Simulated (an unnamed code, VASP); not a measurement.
## One calculation of SiO2, two programs

```
CELL_PARAMETERS angstrom
3.97801 2.29671 2.61612
-3.97801 2.29671 2.61612
0.00000 -4.59342 2.61612
ATOMIC_POSITIONS crystal
Si 0.71535 0.28465 0.50000
Si 0.50000 0.71535 0.28465
Si 0.28465 0.50000 0.71535
O 0.30955 0.69045 0.50000
O 0.50000 0.30955 0.69045
O 0.69045 0.50000 0.30955
O 0.00000 0.33383 0.66617
O 0.66617 0.00000 0.33383
O 0.33383 0.66617 0.00000
```

Alike in both runs: functional r2SCAN; k mesh 6 × 6 × 6; occupations gaussian, width 0.02 eV; no spin polarisation.

The unnamed code relaxed the structure, and its values are those at the end. VASP's run is a single point on that final structure, the one shown.

|  | VASP | unnamed code |
| --- | --- | --- |
| version | VASP 6.6.1 | unnamed code |
| potentials or method | VASP PAW PBE potentials, release 64 (Si, O) | scalar-relativistic, plane waves, PAW |
| plane-wave cutoff (eV) | 660 | 500 |
| valence electrons in the cell | 48 | 48 |

The unnamed code gave:

| Quantity | Value |
| --- | --- |
| gap on the k mesh at the Fermi level (eV) | 6.36 |
| least direct gap on the mesh (eV) | 6.37 |
| pressure (GPa) | 0.0 |
| rms of the force components (eV/Å) | 0.003 |

Problem. What did VASP give for the same quantities?

Solution. gap on the k mesh at the Fermi level (eV): 6.36; least direct gap on the mesh (eV): 6.37; pressure (GPa): -0.1; rms of the force components (eV/Å): 0.029.

VASP's potentials were made for PBE, not for r2SCAN.

Time and hardware:

- unnamed code: 41 s of wall time on 2 threads of an Intel Xeon Platinum 8488C (Sapphire Rapids), started by `dft run input.yaml --threads 2 --pin off --max-ram 5120MiB --backend cpu --events-out ev --progress --plain --runs-dir out`.

Each time is that of a single run on a shared host, so it is rough. The unnamed code's time covers its whole relaxation, of 4 steps. The unnamed code was a development build. These times show the scale of the cost.
